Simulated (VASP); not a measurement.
# Sn (Fd-3m) in VASP: notebook, part 2 of 2

VASP 6.6.1. Earlier steps stand in the parts before.

## 3. Relaxation of cell and atoms, LDA, target pressure 10 GPa, at which the enthalpy is minimised

INCAR reads:

```
SYSTEM = Sn
PREC = Accurate ; ENCUT = 500
EDIFF = 1E-7 ; ISMEAR = 0
SIGMA = 0.05 ; LREAL = .False.
LASPH = .True. ; NELM = 120
ALGO = Normal ; ISIF = 3
LWAVE = .False. ; LCHARG = .False.
GGA = CA ; IBRION = 2
NSW = 60 ; EDIFFG = -0.01
PSTRESS = 100.0 ; GGA_COMPAT = .False.
NELMIN = 4
```

KPOINTS reads:

```
Automatic mesh
0
Gamma
  6 6 6
  0 0 0
```

POSCAR reads:

```
Sn
1.0
    0.0000000000      3.2350000000      3.2350000000
    3.2350000000      0.0000000000      3.2350000000
    3.2350000000      3.2350000000      0.0000000000
Sn
2
Direct
    0.0000000000      0.0000000000      0.0000000000
    0.2500000000      0.2500000000      0.2500000000
```

Potentials or basis: VASP PAW LDA potentials, release 64 (Sn_d).

On the command line:

```sh
$ cat potpaw_LDA.64/Sn_d/POTCAR > POTCAR
$ mpirun -np 1 vasp_std > vasp.out
```

OUTCAR:

```text
SYSTEM = Sn
   PREC = Accurate
   ENCUT = 500
   EDIFF = 1E-7
   ISMEAR = 0
   LREAL = .False.
   LASPH = .True.
   NELM = 120
   ISIF = 3
   GGA = CA
   IBRION = 2
   NSW = 60
   EDIFFG = -0.01
   PSTRESS = 100.0
   NELMIN = 4

 ion  position               nearest neighbor table
   1  0.000  0.000  0.000-   2 2.80   2 2.80   2 2.80   2 2.80
   2  0.250  0.250  0.250-   1 2.80   1 2.80   1 2.80   1 2.80

  LATTYP: Found a face centered cubic cell.
 ALAT       =     6.4700000000

  Lattice vectors:

 A1 = (   0.0000000000,   3.2350000000,   3.2350000000)
 A2 = (   3.2350000000,   0.0000000000,   3.2350000000)
 A3 = (   3.2350000000,   3.2350000000,   0.0000000000)

Analysis of symmetry for initial positions (statically):
=====================================================================
 Subroutine PRICEL returns:
 Original cell was already a primitive cell.

 Routine SETGRP: Setting up the symmetry group for a
 face centered cubic supercell.

 Subroutine GETGRP returns: Found 48 space group operations
 (whereof 24 operations were pure point group operations)
 out of a pool of 48 trial point group operations.

The static configuration has the point symmetry T_d .
 The point group associated with its full space group is O_h .

Analysis of symmetry for dynamics (positions and initial velocities):
=====================================================================
 Subroutine PRICEL returns:
 Original cell was already a primitive cell.

 Routine SETGRP: Setting up the symmetry group for a
 face centered cubic supercell.

 Subroutine GETGRP returns: Found 48 space group operations
 (whereof 24 operations were pure point group operations)
 out of a pool of 48 trial point group operations.

The dynamic configuration has the point symmetry T_d .
 The point group associated with its full space group is O_h .

 Subroutine INISYM returns: Found 48 space group operations
 (whereof 24 operations are pure point group operations),
 and found     1 'primitive' translations

[... 108 lines left out ...]
  Thomas-Fermi vector in A             =   2.354916
   LORBIT       =      0    0 simple, 1 ext, 2 COOP (PROOUT), +10 PAW based schemes
   GGA     = CA    functional components
   LHFCALC =     F    Hartree Fock is set to
   AEXX    =    0.0000 exact exchange contribution
   IVDW    =     0    specifies the selected vdW correction
   LEPSILON=     F    determine dielectric tensor
   LRPA    =     F    only Hartree local field effects (RPA)
 conjugate gradient relaxation of ions
 non-spin polarized calculation
 Gauss-broadening in eV      SIGMA  =   0.05
  energy-cutoff  :      500.00
  volume of cell :       67.71
 maximum number of plane-waves:      1759
 NGX is ok and might be reduce to    36

--------------------------------------- Ionic step        1  -------------------------------------------

 number of electron      28.0000007 magnetization

 Free energy of the ion-electron system (eV)
  ---------------------------------------------------
  ext. energy  EPLUGINS =         0.00000000
  ---------------------------------------------------
  free energy    TOTEN  =        -8.90643901 eV

  energy without entropy =       -8.90591660  energy(sigma->0) =       -8.90617780

------------------------ aborting loop because EDIFF is reached ----------------------------------------

  FORCE on cell =-STRESS in cart. coord.  units (eV):
  Direction    XX          YY          ZZ          XY          YZ          ZX
  --------------------------------------------------------------------------------------
  -------------------------------------------------------------------------------------
  Total        0.0576086      0.0576086      0.0576086      0.0000000      0.0000000     -0.0000000
  in kB        1.3631549      1.3631549      1.3631549      0.0000000      0.0000000     -0.0000000
  external PRESSURE =     -98.6368451 kB  Pullay stress =     100.0000000 kB
[... 25 lines left out ...]
--------------------------------------- Ionic step        2  -------------------------------------------

 number of electron      28.0000005 magnetization

 E-fermi :   9.7050     XC(G=0): -10.6989

 val. band max:        9.7047618250   @ k =   0.0000   0.0000   0.0000
 cond. band min:       9.7291004109   @ k =   0.3333   0.3333   0.0000
 fundamental gap:      0.0243385859
 Fermi energy:         9.7049929567

 k-point     1 :       0.0000    0.0000    0.0000
  band No.  band energies     occupation
      1     -13.1390      2.00000
      2     -13.1390      2.00000
      3     -13.1390      2.00000
      4     -13.0203      2.00000
      5     -13.0203      2.00000
      6     -12.3084      2.00000
[... 514 lines left out ...]
--------------------------------------- Ionic step        7  -------------------------------------------

 number of electron      28.0000007 magnetization

 Free energy of the ion-electron system (eV)
  ---------------------------------------------------
  ext. energy  EPLUGINS =         0.00000000
  ---------------------------------------------------
  free energy    TOTEN  =        -8.64218969 eV

  energy without entropy =       -8.64213023  energy(sigma->0) =       -8.64215996

 E-fermi :   7.4218     XC(G=0):  -9.9055

 val. band max:        7.3412448082   @ k =   0.0000   0.0000   0.0000
 cond. band min:       7.5062072525   @ k =   0.5000   0.0000   0.0000
 fundamental gap:      0.1649624444
 Fermi energy:         7.4218221551

 k-point     1 :       0.0000    0.0000    0.0000
  band No.  band energies     occupation
      1     -14.7842      2.00000
      2     -14.7842      2.00000
      3     -14.7842      2.00000
      4     -14.6977      2.00000
      5     -14.6977      2.00000
      6     -14.2242      2.00000
[... 358 lines left out ...]
  energy  without entropy=       -8.6421302334  energy(sigma->0) =       -8.64215996

  enthalpy is  TOTEN    =        -5.0101678953 eV   P V=        3.6320217914

 reached required accuracy - stopping structural energy minimisation
```

OSZICAR:

```text
N       E                     dE             d eps       ncg     rms          rms(c)
DAV:   1     0.209182344516E+03    0.20918E+03   -0.14734E+04   576   0.220E+03
DAV:   2     0.118550616965E+02   -0.19733E+03   -0.19548E+03   576   0.442E+02
DAV:   3    -0.835278937233E+01   -0.20208E+02   -0.20110E+02   666   0.150E+02
[... 66 lines left out ...]
DAV:   3    -0.864220772984E+01    0.31187E-03   -0.91414E-04   744   0.542E-01    0.152E-02
DAV:   4    -0.864219085562E+01    0.16874E-04   -0.45957E-05   672   0.916E-02    0.344E-03
DAV:   5    -0.864218994352E+01    0.91210E-06   -0.19531E-06   764   0.188E-02    0.160E-03
DAV:   6    -0.864218969792E+01    0.24560E-06   -0.20786E-07   376   0.540E-03    0.617E-04
DAV:   7    -0.864218968669E+01    0.11234E-07   -0.36739E-08   288   0.255E-03
   7 F= -.50101679E+01 E0= -.50101382E+01  d E =-.652997E-04
```

CONTCAR:

```text
Sn
   1.00000000000000
     0.0000000000000000    3.0756931878542559    3.0756931878542559
     3.0756931878542559    0.0000000000000000    3.0756931878542559
     3.0756931878542559    3.0756931878542559    0.0000000000000000
  Sn
     2
Direct
     0.0000000000000000    0.0000000000000000    0.0000000000000000
     0.2500000000000000    0.2500000000000000    0.2500000000000000

  0.00000000E+00  0.00000000E+00  0.00000000E+00
  0.00000000E+00  0.00000000E+00  0.00000000E+00
```

It took 2.2 min on 1 thread of Intel Xeon 8481C, shared host; peak memory 0.18 GiB.

What came out:

```
Free energy                                                : -8.6422 eV
Relaxed volume                                             : 29.10 Å³/atom
Relaxed cell                                               : a = 4.350 Å, b = 4.350 Å, c = 4.350 Å, α = 60.00°, β = 60.00°, γ = 60.00°
Space group after relaxing (to 0.1 Å)                      : Fd-3m (No. 227)
Energy change on relaxing (the run minimises the enthalpy) : +132.1 meV/atom
Ionic steps                                                : 7
Pressure after relaxing                                    : 10.0 GPa
```

Step by step:
| step | energy change (eV) | largest force (eV/Å) | pressure (GPa) | volume (Å³) |
| --- | --- | --- | --- | --- |
| 1 | 0.0000 | 0.0000 | 0.14 | 67.71 |
| 2 | 1.3377 | 0.0000 | 31.35 | 49.27 |
| 3 | 0.2409 | 0.0000 | 9.39 | 58.58 |
| 4 | 0.2604 | 0.0000 | 9.91 | 58.25 |
| 5 | 0.2716 | 0.0000 | 10.18 | 58.07 |
| 6 | 0.2559 | 0.0000 | 9.78 | 58.33 |
| 7 | 0.2642 | 0.0000 | 10.00 | 58.19 |

Final structure:
```yaml
crystal:
  lattice:
    - [0.00000, 3.07569, 3.07569]
    - [3.07569, 0.00000, 3.07569]
    - [3.07569, 3.07569, 0.00000]
  atoms:
    - { symbol: Sn, position: [0.00000, 0.00000, 0.00000] }
    - { symbol: Sn, position: [0.25000, 0.25000, 0.25000] }
```

Levels at points of the mesh, in eV from the Fermi level:
```
           k point  band 10  band 11  band 12  band 13  band 14  band 15  band 16  band 17  band 18
(0.00, 0.00, 0.00)   -21.61   -12.01    -0.08    -0.08    -0.08     0.20     1.97     1.97     1.97
(0.50, 0.00, 0.00)   -21.55   -10.02    -7.24    -1.56    -1.56     0.08     3.09     3.09     5.18
(0.50, 0.50, 0.00)   -21.52    -8.35    -8.35    -3.22    -3.22     0.37     0.37     8.53     8.53
```

Caveat: the cell is relaxed towards a set pressure, so the run minimises the enthalpy, not the energy; spin-orbit coupling is left out, which moves the levels of the heavy elements.

## 4. Single point, LDA

This run uses another cell than the first one, of 29.06 Å³/atom.

INCAR reads:

```
SYSTEM = Sn
PREC = Accurate ; ENCUT = 500
EDIFF = 1E-6 ; ISMEAR = 0
SIGMA = 0.05 ; LREAL = .FALSE.
LASPH = .TRUE. ; NELM = 120
ALGO = Normal ; ISIF = 2
LWAVE = .FALSE. ; LCHARG = .TRUE.
GGA = CA ; LELF = .TRUE.
LVHAR = .TRUE. ; NBANDS = 21
GGA_COMPAT = .FALSE.
```

KPOINTS reads:

```
regular mesh
0
G
  6 6 6
  0 0 0
```

POSCAR reads:

```
Sn
1.0
    0.0000000000      3.0745820924      3.0745820924
    3.0745820924      0.0000000000      3.0745820924
    3.0745820924      3.0745820924      0.0000000000
Sn
2
Direct
    0.0000000000      0.0000000000      0.0000000000
    0.2500000000      0.2500000000      0.2500000000
```

On the command line:

```sh
$ cat potpaw_LDA.64/Sn_d/POTCAR > POTCAR
$ mpirun -np 1 vasp_std > vasp.out
```

Run time: 8.4 s. Hardware: 1 thread of Intel Xeon (Emerald Rapids), shared host; peak memory 0.15 GiB.

Results (log left out):

* Free energy: -8.6350 eV
* Pressure: 10.1 GPa

Levels at points of the mesh, in eV from the Fermi level:
```tsv
k point	band 11	band 12	band 13	band 14	band 15	band 16	band 17	band 18
(0.00, 0.00, 0.00)	-12.02	-0.08	-0.08	-0.08	0.21	1.97	1.97	1.97
(0.50, 0.00, 0.00)	-10.03	-7.24	-1.57	-1.57	0.09	3.09	3.09	5.17
(0.50, 0.50, 0.00)	-8.36	-8.36	-3.22	-3.22	0.37	0.37	8.54	8.54
```

Caveat: the cell stands under pressure; spin-orbit coupling is left out, which moves the levels of the heavy elements.

## 5. The runs side by side

```tsv
task	cell	pressure (GPa)
relaxation of cell and atoms	relaxed from a = 4.575 Å, angles 60.0°, 2 atoms	0.0
relaxation of cell and atoms	relaxed to 10 GPa from a = 4.575 Å, angles 60.0°, 2 atoms	10.0
single point	a = 4.348 Å, angles 60.0°, 2 atoms	10.1
```

Alike in all rows: level LDA; potentials or basis VASP PAW LDA potentials, release 64 (Sn_d); no spin polarisation; k mesh 6 × 6 × 6; cutoff (eV) 500; smearing gaussian 0.05 eV.

Caveats: spin-orbit coupling is left out, which moves the levels of the heavy elements; the cell is relaxed towards a set pressure, so the run minimises the enthalpy, not the energy (at least some runs); the cell stands under pressure (at least some runs).

Absolute energies hang on the potentials; compare differences alone.
